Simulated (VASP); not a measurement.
# Cd2TeSe5 (C2/m) in VASP: single point with PBE

Aim: the single point of Cd2TeSe5 with PBE.

All numbers are computed with VASP 6.6.1; they aren't measurements. Logs are shortened: lines on timing, memory, paths and dates and some standing lists are left out, and cuts for length are marked.

**1. The cell of the first run**

Symmetry: C2/m, No. 12, monoclinic system. Conventional cell: a = 8.343 Å, b = 5.663 Å, c = 8.390 Å, α = 90.00°, β = 93.96°, γ = 90.00°. Within 3.7 Å of Cd (site symmetry m) lie 5 Se at 2.77 to 2.99 Å and 1 Te at 3.13 Å. Within 3.7 Å of Te (site symmetry 2/m) lie 4 Se at 2.83 to 2.93 Å and 2 Cd at 3.13 Å. Se (site symmetry 2/m) has 4 Se at 2.73 to 2.83 Å and 2 Cd at 2.94 Å within 3.6 Å. Se (site symmetry 2/m) has 2 Cd at 2.77 Å and 2 Te at 2.83 Å and 2 Se at 3.39 Å within 3.7 Å. Within 3.7 Å of Se (site symmetry 2/m) lie 4 Se at 2.82 to 2.83 Å and 2 Cd at 2.99 Å. Within 3.6 Å of Se (site symmetry m) lie 3 Se at 2.73 to 3.39 Å and 2 Cd at 2.85 Å and 1 Te at 2.93 Å.

The cell was generated, and may not be a known phase.

**2. Single point, PBE**

Contents of INCAR:

```
SYSTEM = Cd2TeSe5
ALGO = Normal ; EDIFF = 1E-6
ENCUT = 500 ; GGA = PE
GGA_COMPAT = .FALSE. ; ISIF = 2
ISMEAR = 0 ; LASPH = .TRUE.
LCHARG = .FALSE. ; LREAL = .FALSE.
LWAVE = .FALSE. ; NBANDS = 40
NELM = 120 ; PREC = Accurate
SIGMA = 0.1
```

Contents of KPOINTS:

```
k-points
0
G
  6 6 4
  0 0 0
```

Contents of POSCAR:

```
Cd2TeSe5
1.0
    4.1683178955     -2.8316318591      0.1628094275
    4.1683178955      2.8316318591      0.1628094275
    0.2522900332      0.0000000000      8.3860108015
Cd Te Se
2 1 5
Direct
    0.2629405992      0.2629405992      0.2487240765
    0.7370594008      0.7370594008      0.7512759235
    0.0000000000      0.0000000000      0.0000000000
    0.0000000000      0.0000000000      0.5000000000
    0.5000000000      0.5000000000      0.0000000000
    0.5000000000      0.5000000000      0.5000000000
    0.2276953492      0.2276953492      0.7185022642
    0.7723046508      0.7723046508      0.2814977358
```

Potentials or basis: VASP PAW PBE potentials, release 64 (Cd, Te, Se).

Command:

```bash
> cat potpaw_PBE.64/Cd/POTCAR potpaw_PBE.64/Te/POTCAR potpaw_PBE.64/Se/POTCAR > POTCAR
> mpirun -np 1 vasp_std > vasp.out
```

OUTCAR:

```text
SYSTEM = Cd2TeSe5
   EDIFF = 1E-6
   ENCUT = 500
   GGA = PE
   ISIF = 2
   ISMEAR = 0
   LASPH = .TRUE.
   LREAL = .FALSE.
   NELM = 120
   PREC = Accurate

 ion  position               nearest neighbor table
   1  0.263  0.263  0.249-   5 2.77   8 2.85   8 2.85   4 2.94   6 2.99   3 3.13
   2  0.737  0.737  0.751-   5 2.77   7 2.85   7 2.85   4 2.94   6 2.99   3 3.13
   3  0.000  0.000  0.000-   5 2.83   5 2.83   7 2.93   8 2.93   1 3.13   2 3.13
   4  0.000  0.000  0.500-   7 2.73   8 2.73   1 2.94   2 2.94
   5  0.500  0.500  0.000-   1 2.77   2 2.77   3 2.83   3 2.83
   6  0.500  0.500  0.500-   1 2.99   2 2.99
   7  0.228  0.228  0.719-   4 2.73   2 2.85   2 2.85   3 2.93
   8  0.772  0.772  0.281-   4 2.73   1 2.85   1 2.85   3 2.93

  LATTYP: Found a base centered monoclinic cell.
 ALAT       =     8.3429925057
 B/A-ratio  =     0.6788048430
 C/A-ratio  =     1.0056109919
 COS(beta)  =    -0.0690594867

  Lattice vectors:

 A1 = (  -4.1683178955,   2.8316318591,  -0.1628094275)
 A2 = (  -4.1683178955,  -2.8316318591,  -0.1628094275)
 A3 = (   0.2522900332,   0.0000000000,   8.3860108015)

Analysis of symmetry for initial positions (statically):
=====================================================================
 Subroutine PRICEL returns:
 Original cell was already a primitive cell.

 Routine SETGRP: Setting up the symmetry group for a
 base centered monoclinic supercell.

 Subroutine GETGRP returns: Found  4 space group operations
 (whereof  4 operations were pure point group operations)
 out of a pool of  4 trial point group operations.

The static configuration has the point symmetry C_2h.

Analysis of symmetry for dynamics (positions and initial velocities):
=====================================================================
 Subroutine PRICEL returns:
 Original cell was already a primitive cell.

 Routine SETGRP: Setting up the symmetry group for a
 base centered monoclinic supercell.

 Subroutine GETGRP returns: Found  4 space group operations
 (whereof  4 operations were pure point group operations)
 out of a pool of  4 trial point group operations.

The dynamic configuration has the point symmetry C_2h.

 Subroutine INISYM returns: Found  4 space group operations
 (whereof  4 operations are pure point group operations),
 and found     1 'primitive' translations

[... 112 lines left out ...]
   ISIF   =      2    stress and relaxation
   ISYM   =      2    0-nonsym 1-usesym 2-fastsym
   POTIM  = 0.5000    time-step for ionic-motion
   TEBEG  =    0.0;   TEEND  =   0.0 temperature during run
   PSTRESS=    0.0 pullay stress
   NELECT =      60.0000    total number of electrons
   NUPDOWN=      -1.0000    fix difference up-down
   EMIN   =  10.00;   EMAX   =-10.00  energy-range for DOS
   EFERMI =   0.00;   METHOD = LEGACY
   ISMEAR =     0;   SIGMA  =   0.10  broadening in eV -4-tet -1-fermi 0-gaus
   EFERMI_NEDOS =   21; number of points for ismear=-14 and -15
   IALGO  =     38    algorithm
   IMIX   =      4    mixing-type and parameters
     AMIX     =   0.40;   BMIX     =  1.00
     AMIX_MAG =   1.60;   BMIX_MAG =  1.00
  volume/ion in A,a.u.               =      24.72       166.79
  Fermi-wavevector in a.u.,A,eV,Ry     =   1.100106  2.078898 16.466216  1.210233
  Thomas-Fermi vector in A             =   2.236511
   LORBIT       =      0    0 simple, 1 ext, 2 COOP (PROOUT), +10 PAW based schemes
   GGA     = PE    functional components
   LHFCALC =     F    Hartree Fock is set to
   AEXX    =    0.0000 exact exchange contribution
   IVDW    =     0    specifies the selected vdW correction
   LEPSILON=     F    determine dielectric tensor
   LRPA    =     F    only Hartree local field effects (RPA)
 non-spin polarized calculation
 Gauss-broadening in eV      SIGMA  =   0.10
  energy-cutoff  :      500.00
  volume of cell :      197.73
 maximum number of plane-waves:      5051
 NGX is ok and might be reduce to    40
   NGX = 19   NGY = 19   NGZ = 31

 number of electron      60.0000012 magnetization

 Free energy of the ion-electron system (eV)
  ---------------------------------------------------
  ext. energy  EPLUGINS =         0.00000000
  ---------------------------------------------------
  free energy    TOTEN  =       -23.29843950 eV

  energy without entropy =      -23.28105236  energy(sigma->0) =      -23.28974593

 E-fermi :   3.8922     XC(G=0):  -9.7784

 val. band max:        3.8897522240   @ k =  -0.1667   0.1667   0.5000
 cond. band min:       3.9066050305   @ k =  -0.3333   0.0000   0.2500
 fundamental gap:      0.0168528064
 Fermi energy:         3.8922179567

 k-point     1 :       0.0000    0.0000    0.0000
  band No.  band energies     occupation
      1     -11.0266      2.00000
      2      -9.5905      2.00000
      3      -9.2473      2.00000
      4      -8.1044      2.00000
      5      -8.0655      2.00000
      6      -6.2547      2.00000
[... 1021 lines left out ...]
     39       8.7139      0.00000
     40       9.1923      0.00000

 [... further k-points ...]

------------------------ aborting loop because EDIFF is reached ----------------------------------------

  FORCE on cell =-STRESS in cart. coord.  units (eV):
  Direction    XX          YY          ZZ          XY          YZ          ZX
  --------------------------------------------------------------------------------------
  -------------------------------------------------------------------------------------
  Total        0.1609104      0.2049459      0.1585042      0.0000000      0.0000000     -0.0408864
  in kB        1.3038338      1.6606472      1.2843370      0.0000000      0.0000000     -0.3312970
  external PRESSURE =       1.4162726 kB  Pullay stress =       0.0000000 kB

 VOLUME and BASIS-vectors are now :
 -----------------------------------------------------------------------------
  energy-cutoff  :      500.00
  volume of cell :      197.73
      direct lattice vectors                 reciprocal lattice vectors
     4.168317896 -2.831631859  0.162809427     0.120093582 -0.176576626 -0.003612971
     4.168317896  2.831631859  0.162809427     0.120093582  0.176576626 -0.003612971
     0.252290033  0.000000000  8.386010801    -0.004663091  0.000000000  0.119386497

 POSITION                                       TOTAL-FORCE (eV/Angst)
 -----------------------------------------------------------------------------------
      2.25479      0.00000      2.17142        -0.005381      0.000000      0.001375
      6.33414      0.00000      6.54021         0.005381      0.000000     -0.001375
      0.00000      0.00000      0.00000         0.000000      0.000000      0.000000
      0.12615      0.00000      4.19301         0.000000      0.000000      0.000000
      4.16832      0.00000      0.16281         0.000000      0.000000      0.000000
      4.29446      0.00000      4.35581         0.000000      0.000000      0.000000
      2.07948      0.00000      6.09951         0.000286      0.000000      0.000670
      6.50944      0.00000      2.61212        -0.000286      0.000000     -0.000670
 -----------------------------------------------------------------------------------
    total drift:                               -0.000000     -0.000000      0.000000

  FREE ENERGIE OF THE ION-ELECTRON SYSTEM (eV)
  ---------------------------------------------------
  free  energy   TOTEN  =       -23.2984395048 eV

  energy  without entropy=      -23.2810523561  energy(sigma->0) =      -23.28974593
```

stdout:

```text
POSCAR found type information on POSCAR CdTeSe
 POSCAR found :  3 types and       8 ions
 scaLAPACK will be used
 LDA part: xc-table for (Slater+PW92), standard interpolation
 POSCAR, INCAR and KPOINTS ok, starting setup
 FFT: planning ... GRIDC
 FFT: planning ... GRID_SOFT
 FFT: planning ... GRID
 WAVECAR not read
 entering main loop
```

Wall time 13 min (1 thread of Intel Xeon 8259CL, shared host); peak memory 0.51 GiB.

Results:

```yaml
Free_energy: -23.2984 eV
Pressure: 0.1 GPa
Largest_force: 0.006 eV/Å
Band_gap_on_the_k_mesh: zero (bands 30 and 31 overlap by 1.82 eV)
```

Forces in eV/Å, atoms in the order of the input:
```
Cd  -0.005  0.000  0.001
Cd   0.005  0.000 -0.001
Te   0.000  0.000  0.000
Se   0.000  0.000  0.000
Se   0.000  0.000  0.000
Se   0.000  0.000  0.000
Se   0.000  0.000  0.001
Se   0.000  0.000 -0.001
```

Levels at points of the mesh, in eV from the Fermi level:
```tsv
k point	band 27	band 28	band 29	band 30	band 31	band 32	band 33	band 34
(0.00, 0.00, 0.00)	-1.92	-1.80	-1.33	-1.08	-0.19	1.90	2.68	2.89
(0.50, 0.00, 0.00)	-1.44	-1.30	-1.13	-0.88	-0.23	1.17	1.25	1.57
(0.50, 0.50, 0.00)	-1.79	-1.52	-1.14	-0.67	0.14	2.30	2.81	2.93
(0.00, 0.00, 0.50)	-2.04	-1.76	-0.28	0.59	0.76	1.00	1.41	1.42
(0.50, 0.00, 0.50)	-1.74	-1.43	-0.99	-0.99	-0.52	-0.25	2.13	3.01
(0.50, 0.50, 0.50)	-1.61	-0.65	0.02	0.96	1.03	1.50	1.74	1.98
```

Caveat: spin-orbit coupling is left out, which moves the levels of the heavy elements.
